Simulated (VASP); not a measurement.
Input of a VASP 6.6.1 run:

The input INCAR:

```
PREC = Accurate
ENCUT = 600
EDIFF = 1E-6
ISMEAR = 0
SIGMA = 0.2
LREAL = False
LASPH = True
NELM = 120
ALGO = Normal
ISIF = 2
LWAVE = False
LCHARG = True
GGA = PE
LELF = True
LVHAR = True
NBANDS = 16
GGA_COMPAT = False
```

The input KPOINTS:

```
Automatic mesh
0
Gamma
  7 7 4
```

Contents of POSCAR:

```
AlSi2N
1.0
    3.4937135024      0.0000000000      0.0000000000
   -1.7468567512      3.0256446467      0.0000000000
    0.0000000000      0.0000000000      5.8407071455
Al Si N
1 2 1
Direct
    0.3333333333      0.6666666667     -0.0491131945
    0.6666666667      0.3333333333      0.5536057377
    0.3333333333      0.6666666667      0.3790300291
    0.6666666667      0.3333333333      0.8664774277
```

Potentials or basis: VASP PAW PBE potentials, release 64 (Al, Si, N).

Command:

```sh
$ cat potpaw_PBE.64/Al/POTCAR potpaw_PBE.64/Si/POTCAR potpaw_PBE.64/N/POTCAR > POTCAR
$ mpirun -np 1 vasp_std > vasp.out
```

Predict the pressure.

-0.2 GPa.

Estimate the band gap on the k mesh.

zero (bands 8 and 9 overlap by 0.56 eV).

Forces in eV/Å, atoms in the order of the input:
```
Al   0.000  0.000  0.014
Si   0.000  0.000 -0.004
Si   0.000  0.000 -0.032
N    0.000  0.000  0.022
```

The PBE single point behind this (4 atoms in its input) took 54 s on one MPI rank of Intel Xeon 8259CL. The host was shared with other jobs.
